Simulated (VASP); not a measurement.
# NaIO2 (I4_1/amd) in VASP: a series of runs

Runs on NaIO2. Level: PBE. Tasks: single point, relaxation of cell and atoms.

Everything below comes from runs of VASP 6.6.1. Logs are shortened: lines on timing, memory, paths and dates and some standing lists are left out, and cuts for length are marked.

## (1) The cell of the first run

It takes space group I4_1/amd (No. 141, tetragonal). The conventional cell has a = 5.154 Å, b = 5.154 Å, c = 8.964 Å, α = 90.00°, β = 90.00°, γ = 90.00°. Within 2.8 Å of O (site symmetry 2mm) lie 3 I at 2.13 to 2.58 Å and 3 Na at 2.36 to 2.58 Å. Within 2.8 Å of I (site symmetry -4m2) lie 6 O at 2.13 to 2.58 Å. Na (site symmetry -4m2) has 6 O at 2.36 to 2.58 Å within 3.1 Å.

## (2) Single point, PBE

Contents of INCAR:

```
PREC     = Accurate       # precision mode
ENCUT    = 520            # plane-wave cutoff, eV
EDIFF    = 1E-7           # SCF threshold, eV
ISMEAR   = 0              # smearing method
SIGMA    = 0.0464         # smearing width, eV
LREAL    = F              # projectors in reciprocal space
LASPH    = T              # aspherical terms in the spheres
NELM     = 80             # most SCF steps
ALGO     = Normal         # electronic algorithm
ISIF     = 2              # what is computed and relaxed
LWAVE    = F              # write WAVECAR
LCHARG   = T              # write CHGCAR
GGA      = PE             # functional
LELF     = T              # ELF
LVHAR    = T            
NBANDS   = 36             # bands
```

Contents of KPOINTS:

```
Automatic mesh
0
Gamma
  6 6 6
```

Contents of POSCAR:

```
NaIO2
1.0
    0.0000000000      5.1543925829      0.0000002266
    5.1543925829      0.0000000000      0.0000002266
    2.5771964885      2.5771964885     -4.4819029853
O I Na
4 2 2
Direct
    0.2372588866      0.2372588866      0.5254822269
    0.9872588866      0.4872588866      0.0254822269
    0.5127411134      0.0127411134      0.9745177731
    0.7627411134      0.7627411134      0.4745177731
    0.0000000000      0.0000000000      0.0000000000
    0.7500000000      0.2500000000      0.5000000000
    0.5000000000      0.5000000000      0.0000000000
    0.2500000000      0.7500000000      0.5000000000
```

Potentials or basis: VASP PAW PBE potentials, release 64 (O, I, Na_pv).

Command:

```bash
$ cat potpaw_PBE.64/O/POTCAR potpaw_PBE.64/I/POTCAR potpaw_PBE.64/Na_pv/POTCAR > POTCAR
$ mpirun -np 1 vasp_std > vasp.out
```

OUTCAR:

```text
PREC = Accurate
   ENCUT = 520
   EDIFF = 1E-7
   ISMEAR = 0
   LREAL = F
   LASPH = T
   NELM = 80
   ISIF = 2
   GGA = PE

 ion  position               nearest neighbor table
   1  0.237  0.237  0.525-   5 2.13   7 2.36   6 2.58   6 2.58
   2  0.987  0.487  0.025-   6 2.13   8 2.36   5 2.58   5 2.58
   3  0.513  0.013  0.975-   6 2.13   8 2.36   5 2.58   5 2.58
   4  0.763  0.763  0.475-   5 2.13   7 2.36   6 2.58   6 2.58
   5  0.000  0.000  0.000-   1 2.13   4 2.13   3 2.58   2 2.58   2 2.58   3 2.58   6 3.42   6 3.42
                             6 3.42   6 3.42
   6  0.750  0.250  0.500-   2 2.13   3 2.13   4 2.58   1 2.58   4 2.58   1 2.58   5 3.42   5 3.42
                             5 3.42   5 3.42
   7  0.500  0.500  0.000-   1 2.36   4 2.36
   8  0.250  0.750  0.500-   2 2.36   3 2.36

  LATTYP: Found a body centered tetragonal cell.
 ALAT       =     5.1543925829
 C/A-ratio  =     1.7390616410

  Lattice vectors:

 A1 = (  -2.5771964885,   2.5771960944,   4.4819032119)
 A2 = (   2.5771960944,  -2.5771964885,   4.4819032119)
 A3 = (   2.5771964885,   2.5771964885,  -4.4819029853)

Analysis of symmetry for initial positions (statically):
=====================================================================
 Subroutine PRICEL returns:
 Original cell was already a primitive cell.

 Routine SETGRP: Setting up the symmetry group for a
 body centered tetragonal supercell.

 Subroutine GETGRP returns: Found 16 space group operations
 (whereof  8 operations were pure point group operations)
 out of a pool of 16 trial point group operations.

The static configuration has the point symmetry D_2d.
 The point group associated with its full space group is D_4h.

Analysis of symmetry for dynamics (positions and initial velocities):
=====================================================================
 Subroutine PRICEL returns:
 Original cell was already a primitive cell.

 Routine SETGRP: Setting up the symmetry group for a
 body centered tetragonal supercell.

 Subroutine GETGRP returns: Found 16 space group operations
 (whereof  8 operations were pure point group operations)
 out of a pool of 16 trial point group operations.

The dynamic configuration has the point symmetry D_2d.
 The point group associated with its full space group is D_4h.

 Subroutine INISYM returns: Found 16 space group operations
 (whereof  8 operations are pure point group operations),
[... 112 lines left out ...]
   IBRION =     -1    ionic relax: 0-MD 1-quasi-New 2-CG
   NFREE  =      0    steps in history (QN), initial steepest desc. (CG)
   ISIF   =      2    stress and relaxation
   ISYM   =      2    0-nonsym 1-usesym 2-fastsym
   POTIM  = 0.5000    time-step for ionic-motion
   TEBEG  =    0.0;   TEEND  =   0.0 temperature during run
   PSTRESS=    0.0 pullay stress
   NELECT =      52.0000    total number of electrons
   NUPDOWN=      -1.0000    fix difference up-down
   EMIN   =  10.00;   EMAX   =-10.00  energy-range for DOS
   EFERMI =   0.00;   METHOD = LEGACY
   ISMEAR =     0;   SIGMA  =   0.05  broadening in eV -4-tet -1-fermi 0-gaus
   EFERMI_NEDOS =   21; number of points for ismear=-14 and -15
   IALGO  =     38    algorithm
   IMIX   =      4    mixing-type and parameters
     AMIX     =   0.40;   BMIX     =  1.00
     AMIX_MAG =   1.60;   BMIX_MAG =  1.00
  volume/ion in A,a.u.               =      14.88       100.44
  Fermi-wavevector in a.u.,A,eV,Ry     =   1.242043  2.347122 20.989326  1.542672
  Thomas-Fermi vector in A             =   2.376415
   LORBIT       =      0    0 simple, 1 ext, 2 COOP (PROOUT), +10 PAW based schemes
   GGA     = PE    functional components
   LHFCALC =     F    Hartree Fock is set to
   AEXX    =    0.0000 exact exchange contribution
   IVDW    =     0    specifies the selected vdW correction
   LEPSILON=     F    determine dielectric tensor
   LRPA    =     F    only Hartree local field effects (RPA)
 non-spin polarized calculation
 Gauss-broadening in eV      SIGMA  =   0.05
  energy-cutoff  :      520.00
  volume of cell :      119.07
 maximum number of plane-waves:      3229
 NGX is ok and might be reduce to    40

 number of electron      51.9999984 magnetization

 Free energy of the ion-electron system (eV)
  ---------------------------------------------------
  ext. energy  EPLUGINS =         0.00000000
  ---------------------------------------------------
  free energy    TOTEN  =       -29.41125234 eV

  energy without entropy =      -29.40260476  energy(sigma->0) =      -29.40692855

 E-fermi :   5.4134     XC(G=0):  -9.9882

 val. band max:        5.4119646001   @ k =   0.3333  -0.0000   0.0000
 cond. band min:       5.4164962870   @ k =   0.5000   0.1667   0.0000
 fundamental gap:      0.0045316870
 Fermi energy:         5.4133522326

 k-point     1 :       0.0000    0.0000    0.0000
  band No.  band energies     occupation
      1     -17.6274      2.00000
      2     -17.6161      2.00000
      3     -17.6161      2.00000
      4     -17.5958      2.00000
      5     -17.5958      2.00000
      6     -17.5948      2.00000
[... 925 lines left out ...]
     35      12.9344      0.00000
     36      13.4634      0.00000

 [... further k-points ...]

------------------------ aborting loop because EDIFF is reached ----------------------------------------

  FORCE on cell =-STRESS in cart. coord.  units (eV):
  Direction    XX          YY          ZZ          XY          YZ          ZX
  --------------------------------------------------------------------------------------
  -------------------------------------------------------------------------------------
  Total        3.5753750      3.5753750      3.3634943      0.0000000      0.0000000      0.0000000
  in kB       48.1077142     48.1077142     45.2567977      0.0000000      0.0000001      0.0000001
  external PRESSURE =      47.1574087 kB  Pullay stress =       0.0000000 kB

 VOLUME and BASIS-vectors are now :
 -----------------------------------------------------------------------------
  energy-cutoff  :      520.00
  volume of cell :      119.07
      direct lattice vectors                 reciprocal lattice vectors
     0.000000000  5.154392583  0.000000227    -0.000000005  0.194009276  0.111559758
     5.154392583  0.000000000  0.000000227     0.194009276 -0.000000005  0.111559758
     2.577196488  2.577196488 -4.481902985     0.000000010  0.000000010 -0.223119499

 POSITION                                       TOTAL-FORCE (eV/Angst)
 -----------------------------------------------------------------------------------
      2.57720      2.57720     -2.35516         0.000000      0.000000     -0.040815
      2.57720      5.15439     -0.11421         0.000000      0.000000     -0.040815
      2.57720      5.15439     -4.36769        -0.000000     -0.000000      0.040815
      5.15439      5.15439     -2.12674        -0.000000     -0.000000      0.040815
      0.00000      0.00000      0.00000        -0.000000      0.000000     -0.000000
      2.57720      5.15439     -2.24095        -0.000000      0.000000      0.000000
      2.57720      2.57720      0.00000         0.000000     -0.000000     -0.000000
      5.15439      2.57720     -2.24095        -0.000000      0.000000      0.000000
 -----------------------------------------------------------------------------------
    total drift:                                0.000000      0.000000     -0.000000

  FREE ENERGIE OF THE ION-ELECTRON SYSTEM (eV)
  ---------------------------------------------------
  free  energy   TOTEN  =       -29.4112523359 eV

  energy  without entropy=      -29.4026047591  energy(sigma->0) =      -29.40692855
```

stdout:

```text
POSCAR found type information on POSCAR O I Na
 POSCAR found :  3 types and       8 ions
 scaLAPACK will be used
 LDA part: xc-table for (Slater+PW92), standard interpolation
 POSCAR, INCAR and KPOINTS ok, starting setup
 FFT: planning ... GRIDC
 FFT: planning ... GRID_SOFT
 FFT: planning ... GRID
 WAVECAR not read
 entering main loop
```

Wall time 3 min (1 thread of Intel Xeon Platinum 8259CL at 2.50GHz (Skylake/Cascade Lake), shared host); peak memory 0.32 GiB.

What came out:

```yaml
Free_energy: -29.4113 eV
Pressure: 4.7 GPa
Largest_force: 0.041 eV/Å
Band_gap_on_the_k_mesh: zero (bands 26 and 27 overlap by 2.17 eV)
```

Forces on the atoms (eV/Å):
```
O    0.000  0.000 -0.041
O    0.000  0.000 -0.041
O    0.000  0.000  0.041
O    0.000  0.000  0.041
I    0.000  0.000  0.000
I    0.000  0.000  0.000
Na   0.000  0.000  0.000
Na   0.000  0.000  0.000
```

Levels at points of the mesh, in eV from the Fermi level:
| k point | band 23 | band 24 | band 25 | band 26 | band 27 | band 28 | band 29 | band 30 |
| --- | --- | --- | --- | --- | --- | --- | --- | --- |
| (0.00, 0.00, 0.00) | -2.60 | -2.33 | 0.92 | 0.92 | 1.65 | 1.65 | 2.88 | 3.17 |
| (0.50, 0.00, 0.00) | -2.21 | -2.12 | -1.65 | -0.77 | 0.58 | 1.60 | 2.47 | 2.95 |
| (0.50, 0.50, 0.00) | -2.05 | -2.05 | -1.58 | -1.58 | -1.15 | -1.15 | 2.99 | 2.99 |
| (0.00, 0.00, 0.50) | -2.69 | -2.69 | 0.67 | 0.67 | 1.80 | 1.80 | 2.43 | 2.43 |

Caveat: the cell stands under pressure; spin-orbit coupling is left out, which moves the levels of the heavy elements.

## (3) Relaxation of cell and atoms, PBE, target pressure 5 GPa, at which the enthalpy is minimised

This run uses another cell than the first one, of 18.05 Å³/atom.

Contents of INCAR:

```
SYSTEM = NaIO2
  ALGO = Normal
  EDIFF = 1E-6
  EDIFFG = -0.03
  ENCUT = 600
  GGA = PE
  IBRION = 2
  ISIF = 3
  ISMEAR = 0
  LASPH = .True.
  LCHARG = .False.
  LREAL = .False.
  LWAVE = .False.
  NELM = 100
  NSW = 100
  PREC = Accurate
  PSTRESS = 50.0
  SIGMA = 0.0464
```

Contents of KPOINTS:

```
k-points
0
Gamma
  6 6 6
  0 0 0
```

Contents of POSCAR:

```
NaIO2
1.0
    0.0000000000      5.0391850000      0.0000000000
    5.0391850000      0.0000000000      0.0000000000
    2.5195930000      2.5195930000     -5.6866670000
O I Na
4 2 2
Direct
    0.2190000000      0.2190000000      0.5620000000
    0.9690000000      0.4690000000      0.0620000000
    0.5310000000      0.0310000000      0.9380000000
    0.7810000000      0.7810000000      0.4380000000
    0.0000000000      0.0000000000      0.0000000000
    0.7500000000      0.2500000000      0.5000000000
    0.5000000000      0.5000000000      0.0000000000
    0.2500000000      0.7500000000      0.5000000000
```

Potentials or basis: VASP PAW PBE potentials, release 64 (O, I, Na_pv).

Command:

```bash
$ cat potpaw_PBE.64/O/POTCAR potpaw_PBE.64/I/POTCAR potpaw_PBE.64/Na_pv/POTCAR > POTCAR
$ mpirun -np 1 vasp_std > vasp.out
```

Wall time 28 min (1 thread of Intel Xeon Platinum 8259CL at 2.50GHz (Skylake/Cascade Lake), shared host); peak memory 0.4 GiB.

Results (log left out):

```yaml
Free_energy: -29.4321 eV
Relaxed_volume: 14.84 Å³/atom
Relaxed_cell: a = 5.146 Å, b = 5.146 Å, c = 5.773 Å, α = 63.53°, β = 63.53°, γ = 90.00°
Space_group_after_relaxing_to_0.1_Å: I4_1/amd (No. 141)
Energy_change_on_relaxing_the_run_minimises_the_enthalpy: -159.8 meV/atom
Ionic_steps: 19
Pressure_after_relaxing: 5.0 GPa
Largest_force_after_relaxing: 0.008 eV/Å
Band_gap_on_the_k_mesh: zero (bands 26 and 27 overlap by 2.18 eV)
```

Forces on the atoms (eV/Å):
```
O    0.000  0.000 -0.008
O    0.000  0.000 -0.008
O    0.000  0.000  0.008
O    0.000  0.000  0.008
I    0.000  0.000  0.000
I    0.000  0.000  0.000
Na   0.000  0.000  0.000
Na   0.000  0.000  0.000
```

Stress tensor (GPa, compression positive):
```
5.06 0.00 0.00
0.00 5.06 0.00
0.00 0.00 4.92
```

The path:
| step | energy change (eV) | largest force (eV/Å) | pressure (GPa) | volume (Å³) |
| --- | --- | --- | --- | --- |
| 1 | 0.0000 | 0.2884 | -6.93 | 144.40 |
| 2 | -0.2430 | 0.1575 | 8.25 | 118.08 |
| 3 | -0.3428 | 0.0802 | 5.81 | 120.67 |
| 4 | -0.5779 | 0.0933 | 7.23 | 119.11 |
| 5 | -0.3365 | 2.3114 | 18.84 | 113.29 |
| 6 | -0.7465 | 0.4806 | 9.82 | 117.09 |
| 7 | -0.7219 | 1.0337 | 12.66 | 115.60 |
| 8 | -0.8412 | 1.0950 | 11.79 | 116.78 |
| 9 | -1.0437 | 1.4157 | 10.30 | 120.17 |
| 10 | -1.2739 | 0.7934 | 6.52 | 122.77 |
| 11 | -1.3898 | 0.3308 | 3.57 | 125.14 |
| 12 | -1.3842 | 0.3131 | 3.78 | 124.57 |
| 13 | -1.3617 | 0.2773 | 4.39 | 122.85 |
| 14 | -1.2889 | 0.1939 | 5.71 | 119.45 |
| 15 | -1.2566 | 0.1823 | 6.24 | 118.35 |
| 16 | -1.2878 | 0.0001 | 4.74 | 119.06 |
| 17 | -1.2867 | 0.0069 | 4.78 | 119.02 |
| 18 | -1.2820 | 0.0011 | 4.93 | 118.84 |
| 19 | -1.2782 | 0.0076 | 5.01 | 118.70 |

Final structure:
```
CELL_PARAMETERS angstrom
0.00000 5.14613 0.00000
5.14613 0.00000 0.00000
2.57307 2.57307 -4.48232
ATOMIC_POSITIONS crystal
O 0.23697 0.23697 0.52605
O 0.98697 0.48697 0.02605
O 0.51303 0.01303 0.97395
O 0.76303 0.76303 0.47395
I 0.00000 0.00000 0.00000
I 0.75000 0.25000 0.50000
Na 0.50000 0.50000 0.00000
Na 0.25000 0.75000 0.50000
```

Levels at points of the mesh, in eV from the Fermi level:
```
           k point  band 23  band 24  band 25  band 26  band 27  band 28  band 29  band 30
(0.00, 0.00, 0.00)    -2.62    -2.34     0.93     0.93     1.66     1.66     2.88     3.18
(0.50, 0.00, 0.00)    -2.23    -2.13    -1.66    -0.77     0.59     1.60     2.47     2.96
(0.50, 0.50, 0.00)    -2.05    -2.05    -1.59    -1.59    -1.16    -1.16     3.00     3.00
(0.00, 0.00, 0.50)    -2.71    -2.71     0.67     0.67     1.81     1.81     2.43     2.43
```

Caveat: the cell is relaxed towards a set pressure, so the run minimises the enthalpy, not the energy; the volume moved by over 15 % at a fixed basis, so the end points are rough; spin-orbit coupling is left out, which moves the levels of the heavy elements.
